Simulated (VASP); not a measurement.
# Nd2Y2Cl (Cmmm) in VASP: relaxation of cell and atoms with PBE

Aim: the relaxation of cell and atoms of Nd2Y2Cl with PBE.

All numbers are computed with VASP 6.6.1; they aren't measurements. Logs are shortened: lines on timing, memory, paths and dates and some standing lists are left out, and cuts for length are marked.

### 1 The cell of the first run

The structure is orthorhombic, space group Cmmm (No. 65). The conventional cell has a = 5.502 Å, b = 8.735 Å, c = 6.801 Å, α = 90.00°, β = 90.00°, γ = 90.00°. Nd (site symmetry mmm) has 2 Y at 2.38 Å and 2 Cl at 2.75 Å within 3.1 Å. Nd (site symmetry mmm) has 2 Nd at 3.40 Å and 4 Y at 4.15 Å and 4 Cl at 4.37 Å within 4.5 Å. Y (site symmetry m2m) has 1 Cl at 1.99 Å and 1 Nd at 2.38 Å within 2.6 Å. Within 2.6 Å of Cl (site symmetry mmm) lie 2 Y at 1.99 Å.

The cell was generated, and may not be a known phase.

### 2 Relaxation of cell and atoms, PBE

The input, INCAR:

```
SYSTEM = Nd2Y2Cl
PREC = Accurate
ENCUT = 500
EDIFF = 1E-7
ISMEAR = 0
SIGMA = 0.2
LREAL = .FALSE.
LASPH = .TRUE.
NELM = 200
ALGO = Normal
ISIF = 3
LWAVE = .FALSE.
LCHARG = .FALSE.
GGA = PE
IBRION = 2
NSW = 36
EDIFFG = -0.08
GGA_COMPAT = .FALSE.
NELMIN = 4
LMAXMIX = 6
```

The input, KPOINTS:

```
regular mesh
0
G
  4 4 3
  0 0 0
```

The input, POSCAR:

```
Nd2Y2Cl
1.0
    2.7509396900     -4.3676582800      0.0000000000
    2.7509396900      4.3676582800      0.0000000000
    0.0000000000      0.0000000000      6.8005741500
Nd Y Cl
2 2 1
Direct
    0.5000000000      0.5000000000      0.5000000000
    0.5000000000      0.5000000000      0.0000000000
    0.2276886800      0.7723113200      0.5000000000
    0.7723113200      0.2276886800      0.5000000000
    0.0000000000      0.0000000000      0.5000000000
```

Potentials or basis: VASP PAW PBE potentials, release 64 (Nd_3, Y_sv, Cl), 4f in core.

Command:

```console
> cat potpaw_PBE.64/Nd_3/POTCAR potpaw_PBE.64/Y_sv/POTCAR potpaw_PBE.64/Cl/POTCAR > POTCAR
> mpirun -np 1 vasp_std > vasp.out
```

OUTCAR:

```text
SYSTEM = Nd2Y2Cl
   PREC = Accurate
   ENCUT = 500
   EDIFF = 1E-7
   ISMEAR = 0
   LREAL = .FALSE.
   LASPH = .TRUE.
   NELM = 200
   ISIF = 3
   GGA = PE
   IBRION = 2
   NSW = 36
   EDIFFG = -0.08
   NELMIN = 4

 ion  position               nearest neighbor table
   1  0.500  0.500  0.500-   3 2.38   4 2.38   5 2.75   5 2.75   3 3.39   3 3.39   4 3.39   4 3.39
                             2 3.40   2 3.40
   2  0.500  0.500  0.000-   1 3.40   1 3.40
   3  0.228  0.772  0.500-   5 1.99   1 2.38   4 2.78   4 2.78   1 3.39   1 3.39   4 3.98
   4  0.772  0.228  0.500-   5 1.99   1 2.38   3 2.78   3 2.78   1 3.39   1 3.39   3 3.98
   5  0.000  0.000  0.500-   3 1.99   4 1.99   1 2.75   1 2.75

  LATTYP: Found a base centered orthorhombic cell.
 ALAT       =     5.5018793800
 B/A-ratio  =     1.5876968499
 C/A-ratio  =     1.2360456637

  Lattice vectors:

 A1 = (   2.7509396900,  -4.3676582800,   0.0000000000)
 A2 = (   2.7509396900,   4.3676582800,   0.0000000000)
 A3 = (   0.0000000000,   0.0000000000,   6.8005741500)

Analysis of symmetry for initial positions (statically):
=====================================================================
 Subroutine PRICEL returns:
 Original cell was already a primitive cell.

 Routine SETGRP: Setting up the symmetry group for a
 base centered orthorhombic supercell.

 Subroutine GETGRP returns: Found  8 space group operations
 (whereof  8 operations were pure point group operations)
 out of a pool of  8 trial point group operations.

The static configuration has the point symmetry D_2h.

Analysis of symmetry for dynamics (positions and initial velocities):
=====================================================================
 Subroutine PRICEL returns:
 Original cell was already a primitive cell.

 Routine SETGRP: Setting up the symmetry group for a
 base centered orthorhombic supercell.

 Subroutine GETGRP returns: Found  8 space group operations
 (whereof  8 operations were pure point group operations)
 out of a pool of  8 trial point group operations.

The dynamic configuration has the point symmetry D_2h.

 Subroutine INISYM returns: Found  8 space group operations
 (whereof  8 operations are pure point group operations),
 and found     1 'primitive' translations

----------------------------------------------------------------------------------------

                                     Primitive cell
[... 87 lines left out ...]
   LREAL  =      F    real-space projection
   EDIFFG = -.8E-01   stopping-criterion for IOM
   NSW    =     36    number of steps for IOM
   IBRION =      2    ionic relax: 0-MD 1-quasi-New 2-CG
   NFREE  =      1    steps in history (QN), initial steepest desc. (CG)
   ISIF   =      3    stress and relaxation
   ISYM   =      2    0-nonsym 1-usesym 2-fastsym
   POTIM  = 0.5000    time-step for ionic-motion
   TEBEG  =    0.0;   TEEND  =   0.0 temperature during run
   PSTRESS=    0.0 pullay stress
   NELECT =      51.0000    total number of electrons
   NUPDOWN=      -1.0000    fix difference up-down
   EMIN   =  10.00;   EMAX   =-10.00  energy-range for DOS
   EFERMI =   0.00;   METHOD = LEGACY
   ISMEAR =     0;   SIGMA  =   0.20  broadening in eV -4-tet -1-fermi 0-gaus
   EFERMI_NEDOS =   21; number of points for ismear=-14 and -15
   IALGO  =     38    algorithm
   IMIX   =      4    mixing-type and parameters
     AMIX     =   0.40;   BMIX     =  1.00
     AMIX_MAG =   1.60;   BMIX_MAG =  1.00
  volume/ion in A,a.u.               =      32.68       220.56
  Fermi-wavevector in a.u.,A,eV,Ry     =   1.110443  2.098434 16.777136  1.233085
  Thomas-Fermi vector in A             =   2.246995
   LORBIT       =      0    0 simple, 1 ext, 2 COOP (PROOUT), +10 PAW based schemes
   GGA     = PE    functional components
   LHFCALC =     F    Hartree Fock is set to
   AEXX    =    0.0000 exact exchange contribution
   IVDW    =     0    specifies the selected vdW correction
   LEPSILON=     F    determine dielectric tensor
   LRPA    =     F    only Hartree local field effects (RPA)
 conjugate gradient relaxation of ions
 non-spin polarized calculation
 Gauss-broadening in eV      SIGMA  =   0.20
  energy-cutoff  :      500.00
  volume of cell :      163.42
 maximum number of plane-waves:      4176
 NGX is ok and might be reduce to    40

--------------------------------------- Ionic step        1  -------------------------------------------

 number of electron      50.9999997 magnetization

 Free energy of the ion-electron system (eV)
  ---------------------------------------------------
  ext. energy  EPLUGINS =         0.00000000
  ---------------------------------------------------
  free energy    TOTEN  =       -13.87574328 eV

  energy without entropy =      -13.76678940  energy(sigma->0) =      -13.82126634

------------------------ aborting loop because EDIFF is reached ----------------------------------------

  FORCE on cell =-STRESS in cart. coord.  units (eV):
  Direction    XX          YY          ZZ          XY          YZ          ZX
  --------------------------------------------------------------------------------------
  -------------------------------------------------------------------------------------
  Total       12.5695891     75.1431158     -4.2446877     -0.0000000      0.0000000      0.0000000
  in kB      123.2328141    736.7064695    -41.6151082     -0.0000000      0.0000000      0.0000000
  external PRESSURE =     272.7747251 kB  Pullay stress =       0.0000000 kB
[... 98 lines left out ...]
  FREE ENERGIE OF THE ION-ELECTRON SYSTEM (eV)
  ---------------------------------------------------
  free  energy   TOTEN  =       -19.6891062128 eV

  energy  without entropy=      -19.4672114061  energy(sigma->0) =      -19.57815881

[... ionic steps 4 to 14 ...]

--------------------------------------- Ionic step       15  -------------------------------------------

 number of electron      51.0000007 magnetization

------------------------ aborting loop because EDIFF is reached ----------------------------------------
[... 73 lines left out ...]
--------------------------------------- Ionic step       17  -------------------------------------------

 number of electron      51.0000002 magnetization

 Free energy of the ion-electron system (eV)
  ---------------------------------------------------
  ext. energy  EPLUGINS =         0.00000000
  ---------------------------------------------------
  free energy    TOTEN  =       -22.74405252 eV

  energy without entropy =      -22.60105820  energy(sigma->0) =      -22.67255536

 E-fermi :   1.9094     XC(G=0):  -8.0286

 val. band max:        1.8574959088   @ k =   0.2500   0.2500   0.0000
 cond. band min:       1.9235852842   @ k =   0.2500   0.0000   0.0000
 fundamental gap:      0.0660893754
 Fermi energy:         1.9094038286

 k-point     1 :       0.0000    0.0000    0.0000
  band No.  band energies     occupation
      1     -41.3216      2.00000
      2     -41.2249      2.00000
      3     -36.8184      2.00000
      4     -35.6038      2.00000
      5     -21.6031      2.00000
      6     -21.4141      2.00000
[... 483 lines left out ...]
  FREE ENERGIE OF THE ION-ELECTRON SYSTEM (eV)
  ---------------------------------------------------
  free  energy   TOTEN  =       -22.7440525164 eV

  energy  without entropy=      -22.6010582022  energy(sigma->0) =      -22.67255536

 reached required accuracy - stopping structural energy minimisation
```

OSZICAR:

```text
N       E                     dE             d eps       ncg     rms          rms(c)
DAV:   1     0.448916525571E+03    0.44892E+03   -0.24717E+04   856   0.153E+03
[... 248 lines left out ...]
DAV:   3    -0.227441702732E+02    0.12394E-03   -0.31493E-03  1266   0.232E-01    0.245E-01
DAV:   4    -0.227440540066E+02    0.11627E-03   -0.63977E-04  1134   0.142E-01    0.714E-02
DAV:   5    -0.227440505605E+02    0.34460E-05   -0.24052E-04  1092   0.513E-02    0.408E-02
DAV:   6    -0.227440505094E+02    0.51085E-07   -0.31667E-05  1140   0.206E-02    0.125E-02
DAV:   7    -0.227440521705E+02   -0.16611E-05   -0.38285E-06  1128   0.123E-02    0.497E-03
DAV:   8    -0.227440525166E+02   -0.34605E-06   -0.64156E-07   990   0.387E-03    0.130E-03
DAV:   9    -0.227440525164E+02    0.13642E-09   -0.57394E-08   576   0.156E-03
  17 F= -.22744053E+02 E0= -.22672555E+02  d E =-.262163E-02
```

Run time: 11 min. Hardware: 1 thread of Intel Xeon 6975P-C (Granite Rapids), shared host; peak memory 0.34 GiB.

What came out:

| Property | Result |
| --- | --- |
| Free energy | -22.7441 eV |
| Relaxed volume | 42.18 Å³/atom |
| Relaxed cell | a = 6.673 Å, b = 6.673 Å, c = 5.834 Å, α = 90.00°, β = 90.00°, γ = 125.71° |
| Space group after relaxing (to 0.1 Å) | Cmmm (No. 65) |
| Energy gained by relaxing | 1773.7 meV/atom |
| Ionic steps | 17 |
| Pressure after relaxing | 0.0 GPa |
| Largest force after relaxing | 0.034 eV/Å |
| Band gap on the k mesh | zero (an odd number of electrons rules out a gap without spin polarisation) |

Forces on the atoms (eV/Å):
```
Nd   0.000  0.000  0.000
Nd   0.000  0.000  0.000
Y    0.000  0.034  0.000
Y    0.000 -0.034  0.000
Cl   0.000  0.000  0.000
```

The path:
| step | energy change (eV) | largest force (eV/Å) | pressure (GPa) | volume (Å³) |
| --- | --- | --- | --- | --- |
| 1 | 0.0000 | 7.7236 | 27.28 | 163.42 |
| 2 | -5.4023 | 0.5423 | -2.50 | 303.15 |
| 3 | -5.8134 | 0.9044 | -2.17 | 288.33 |
| 4 | -6.1119 | 1.2053 | -1.86 | 276.72 |
| 5 | -6.8217 | 2.9640 | 1.15 | 218.73 |
| 6 | -6.8189 | 2.8036 | 0.56 | 227.16 |
| 7 | -7.6584 | 2.2183 | -0.77 | 234.51 |
| 8 | -8.1735 | 1.4430 | -2.28 | 242.72 |
| 9 | -8.2197 | 1.1677 | -2.70 | 245.25 |
| 10 | -8.7890 | 0.1145 | -0.71 | 218.41 |
| 11 | -8.7905 | 0.0213 | -0.54 | 217.16 |
| 12 | -8.8501 | 0.0946 | -0.10 | 212.13 |
| 13 | -8.8599 | 0.1400 | 0.19 | 209.46 |
| 14 | -8.8600 | 0.1447 | 0.22 | 209.20 |
| 15 | -8.8656 | 0.1565 | -0.04 | 210.83 |
| 16 | -8.8657 | 0.1579 | -0.07 | 211.04 |
| 17 | -8.8683 | 0.0341 | -0.01 | 210.92 |

Final structure:
```
CELL_PARAMETERS angstrom
3.04440 -5.93757 0.00000
3.04440 5.93757 0.00000
0.00000 0.00000 5.83404
ATOMIC_POSITIONS crystal
Nd 0.50000 0.50000 0.50000
Nd 0.50000 0.50000 0.00000
Y 0.21674 0.78326 0.50000
Y 0.78326 0.21674 0.50000
Cl 0.00000 0.00000 0.50000
```

Levels at points of the mesh, in eV from the Fermi level:
| k point | band 24 | band 25 | band 26 | band 27 | band 28 | band 29 |
| --- | --- | --- | --- | --- | --- | --- |
| (0.00, 0.00, 0.00) | -0.96 | -0.29 | -0.08 | 0.30 | 0.52 | 0.95 |
| (0.50, 0.00, 0.00) | -0.86 | -0.57 | -0.47 | 0.05 | 0.69 | 0.93 |
| (0.50, 0.50, 0.00) | -1.08 | -1.08 | -0.65 | 0.06 | 0.24 | 0.77 |

Caveat: the volume moved by over 15 % at a fixed basis, so the end points are rough; spin-orbit coupling is left out, which moves the levels of the heavy elements; the 4f electrons are frozen in the core, so they carry no moment and show no levels; the run has no spin polarisation; the relaxation stopped at a loose force limit of 0.08 eV/Å, so its end isn't a converged minimum.

The gap in the log of VASP goes by the Fermi energy; the results here count the filled bands.